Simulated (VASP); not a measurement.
Here is a VASP 6.6.1 calculation.

INCAR

```
ALGO     = Normal         # electronic algorithm
EDIFF    = 1E-6           # SCF threshold, eV
ENCUT    = 500            # plane-wave cutoff, eV
GGA      = PE             # functional
GGA_COMPAT= F            
ISIF     = 2              # what is computed and relaxed
ISMEAR   = 0              # smearing method
LASPH    = T              # aspherical terms in the spheres
LCHARG   = F              # write CHGCAR
LREAL    = F              # projectors in reciprocal space
LWAVE    = F              # write WAVECAR
NBANDS   = 16             # bands
NELM     = 120            # most SCF steps
PREC     = Accurate       # precision mode
SIGMA    = 0.02           # smearing width, eV
```

KPOINTS

```
k-points
0
Gamma
  10 10 10
```

The input POSCAR:

```
InP
1.0
    0.0000000000      2.9497573434      3.0110178184
    2.9497573434      0.0000000000      3.0110178184
    2.9497573434      2.9497573434      0.0000000000
In P
1 1
Direct
    0.0000000000      0.0000000000      0.0000000000
    0.2500000000      0.2500000000      0.2500000000
```

Potentials or basis: VASP PAW PBE potentials, release 64 (In_d, P).

Launch:

```bash
$ cat potpaw_PBE.64/In_d/POTCAR potpaw_PBE.64/P/POTCAR > POTCAR
$ mpirun -np 1 vasp_std > vasp.out
```

Problem. Predict the band gap on the k mesh.

Solution. 0.46 eV.

Problem. What does it give for the pressure?

Solution. 0.5 GPa.

Stress tensor (GPa, compression positive):
```
 0.83  0.00  0.00
 0.00  0.83  0.00
 0.00  0.00 -0.05
```

Caveat: the cell differs from its parent crystal (strained cell); semilocal functionals underestimate gaps, and a narrow one can read as zero; spin-orbit coupling is left out, which moves the levels of the heavy elements.

The PBE single point behind this (2 atoms in its input) took 41 s on one MPI rank of Intel Xeon (Emerald Rapids). The host was shared, so the time is rough.
